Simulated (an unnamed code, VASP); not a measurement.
BaZnSbF in VASP and in the unnamed code

```xyz
8
Lattice="4.5691 0.0000 0.0000 0.0000 4.5691 0.0000 0.0000 0.0000 10.0379" Properties=species:S:1:pos:R:3 pbc="T T T"
Ba    0.0000    2.2845    3.5165
Ba    2.2845    0.0000    6.5214
Zn    2.2845    2.2845    0.0000
Zn    0.0000    0.0000    0.0000
Sb    2.2845    0.0000    1.6691
Sb    0.0000    2.2845    8.3688
F     2.2845    2.2845    5.0189
F     0.0000    0.0000    5.0189
```

Alike in both runs: task single point; functional PBE; k mesh 6 × 6 × 2; occupations fermi-dirac, width 0.02 eV; no spin polarisation.

|  | VASP | unnamed code |
| --- | --- | --- |
| version | VASP 6.6.1 | unnamed code |
| potentials or method | VASP PAW PBE potentials, release 64 (Ba_sv, Zn, Sb, F) | plane waves, PAW |
| plane-wave cutoff (eV) | 600 | 420 |
| valence electrons in the cell | 68 | 88 |

|  | VASP | unnamed code | unnamed code less VASP |
| --- | --- | --- | --- |
| pressure (GPa) | -2.1 | -2.5 | -0.41 |
| traceless stress, the component that is largest in VASP (GPa) | 0.16 | 0.19 | +0.028 |
| rms of the force components (eV/Å) | 0.079 | 0.088 | +0.0098 |

Atom by atom the forces differ by 0.024 eV/Å (rms over components). VASP's potentials hold 68 valence electrons a cell and the unnamed code's 88, so a difference there can come from the potentials and not from the codes.

Spin-orbit coupling is off throughout.

How long it took:

|  | VASP | unnamed code |
| --- | --- | --- |
| wall time | not given | 6.7 s |
| run on | 1 core | 2 threads |
| processor | virtual AMD Turin | Arm Neoverse V2 |
| launch command | `mpirun -np 1 vasp_std > vasp.out` | `dft run input.yaml --threads 2 --pin off --max-ram 3686MiB --backend cpu --events-out ev --progress --plain --runs-dir out` |

Each time is that of a single run on a host shared with other jobs, which can slow it. A time includes anything else that the run computed. The unnamed code was a development build.
